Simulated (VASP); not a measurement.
The system is Fe2O3.

```
Fe O
1.0
     2.51900    1.45435    4.59067
    -2.51900    1.45435    4.59067
     0.00000   -2.90869    4.59067
Fe O
4 6
Direct
  0.35530 0.35530 0.35530
  0.14470 0.14470 0.14470
  0.64470 0.64470 0.64470
  0.85530 0.85530 0.85530
  0.55590 0.94410 0.25000
  0.25000 0.55590 0.94410
  0.94410 0.25000 0.55590
  0.44410 0.05590 0.75000
  0.75000 0.44410 0.05590
  0.05590 0.75000 0.44410
```

| Property | Result |
| --- | --- |
| Program | VASP 6.6.1 |
| Task | relaxation of cell and atoms |
| Functional | PBE |
| Potentials or basis | VASP PAW PBE potentials, release 64 (Fe, O) |
| Cutoff | 600 eV |
| k mesh | 6 × 6 × 6 |
| Occupations | gaussian, width 0.05 eV |
| Spin | collinear spin, ferromagnetic start |
| Starting moments | [5.0, 5.0, 5.0, 5.0, 0.0, 0.0, 0.0, 0.0, 0.0, 0.0] μB |

At the start: pressure -5.0 GPa; volume 10.09 Å³/atom.

Question: Where does the relaxation end?

Answer: Over 12 steps the energy falls by 108.2 meV/atom and the volume is 8.79 Å³/atom (-12.9 %); space group R-3c (No. 167, to 0.1 Å) before and after; moment 4.00 μB per cell.

Step by step:
| step | energy change (eV) | largest force (eV/Å) | pressure (GPa) | volume (Å³) |
| --- | --- | --- | --- | --- |
| 1 | 0.0000 | 0.9212 | -4.99 | 100.91 |
| 2 | -0.3504 | 0.9153 | -10.47 | 96.39 |
| 3 | -0.7243 | 1.4215 | 16.71 | 83.64 |
| 4 | -0.9687 | 0.3603 | -7.75 | 90.86 |
| 5 | -0.9590 | 0.7147 | 8.80 | 85.55 |
| 6 | -1.0588 | 0.2250 | -1.05 | 88.43 |
| 7 | -1.0599 | 0.2420 | -0.11 | 88.13 |
| 8 | -1.0778 | 0.0503 | 1.01 | 87.54 |
| 9 | -1.0778 | 0.0501 | 1.02 | 87.55 |
| 10 | -1.0786 | 0.0670 | -1.59 | 88.40 |
| 11 | -1.0804 | 0.0474 | -0.41 | 88.00 |
| 12 | -1.0819 | 0.0117 | -0.05 | 87.91 |

Final structure:
```yaml
crystal:
  lattice:
    - [2.39157, 1.38078, 4.43700]
    - [-2.39157, 1.38078, 4.43700]
    - [0.00000, -2.76155, 4.43700]
  atoms:
    - { symbol: Fe, position: [0.34562, 0.34562, 0.34562] }
    - { symbol: Fe, position: [0.15438, 0.15438, 0.15438] }
    - { symbol: Fe, position: [0.65438, 0.65438, 0.65438] }
    - { symbol: Fe, position: [0.84562, 0.84562, 0.84562] }
    - { symbol: O, position: [0.56303, 0.93697, 0.25000] }
    - { symbol: O, position: [0.25000, 0.56303, 0.93697] }
    - { symbol: O, position: [0.93697, 0.25000, 0.56303] }
    - { symbol: O, position: [0.43697, 0.06303, 0.75000] }
    - { symbol: O, position: [0.75000, 0.43697, 0.06303] }
    - { symbol: O, position: [0.06303, 0.75000, 0.43697] }
```

Caveat: the run started ferromagnetic, and an antiferromagnetic order may lie lower in energy.

Cost: the PBE cell relaxation behind this (10 atoms in its input) took 27 min on 4 MPI ranks of Intel Xeon 6975P-C (Granite Rapids). The command was `mpirun -np 4 vasp_std > vasp.out`. The host was shared, so the time is rough.
